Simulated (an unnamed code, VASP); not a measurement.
# Hg: VASP beside the unnamed code

Contents of INCAR:

```
ALGO = Normal ; EDIFF = 1E-6
ENCUT = 520 ; GGA = CA
ISIF = 2 ; ISMEAR = 0
LASPH = T ; LCHARG = F
LREAL = F ; LWAVE = F
NBANDS = 12 ; NELM = 60
PREC = Accurate ; SIGMA = 0.1
```

Contents of KPOINTS:

```
k-points
0
Gamma
  11 11 11
```

The input POSCAR:

```
Hg
1.0
    1.7463233735      1.0082402698      2.1478810803
   -1.7463233735      1.0082402698      2.1478810803
    0.0000000000     -2.0164805396      2.1478810803
Hg
1
Direct
    0.0000000000      1.0000000000      0.0000000000
```

Input for the unnamed code:

```yaml
crystal:
  lattice:
    - [1.7463233735, 1.0082402698, 2.1478810803]
    - [-1.7463233735, 1.0082402698, 2.1478810803]
    - [0.0, -2.0164805396, 2.1478810803]
  atoms:
    - { symbol: Hg, position: [0.0, 1.0, 0.0] }
hamiltonian:
  xc: lda
  pseudopotentials:
    kind: paw
    paw:
      Hg: "pseudopotentials/Hg.paw"
basis:
  ecutwfc: 420
  fft_grid_basis: typed
kpoints:
  mp_grid: { grid: [11, 11, 11], shift: [0, 0, 0] }
magnetization:
  spin_polarized: false
scf:
  occupations: { method: gaussian, width: 0.1 }
  lower_state_search: "off"
output:
  stress: true
```

Alike in both runs: task single point; functional LDA; k mesh 11 × 11 × 11; occupations gaussian, width 0.1 eV; no spin polarisation.

|  | VASP | unnamed code |
| --- | --- | --- |
| version | VASP 6.6.1 | unnamed code |
| potentials or method | VASP PAW LDA potentials, release 64 (Hg), cutoff 520 eV | plane waves (420 eV) with PAW, scalar-relativistic |
| valence electrons in the cell | 12 | 20 |

```tsv
	VASP	unnamed code	unnamed code less VASP
pressure (GPa)	0.9	0.1	-0.74
traceless stress, the component that is largest in VASP (GPa)	0.43	0.09	-0.341
```

LDA's correlation is that of Perdew and Zunger in VASP and of Perdew and Wang (1992) in the unnamed code. VASP's potentials hold 12 valence electrons a cell and the unnamed code's 20, so a difference there can come from the potentials and not from the codes.

Spin-orbit coupling is off throughout.

Time and hardware:

- unnamed code: 0.94 s of wall time on 2 threads of an Arm Neoverse V2, started by `dft run input.yaml --threads 2 --pin off --max-ram 5120MiB --backend cpu --events-out ev --progress --plain --runs-dir out`.

Each run was timed once on a shared host, so it is rough. A time includes anything else that the run computed. The unnamed code was a development build.
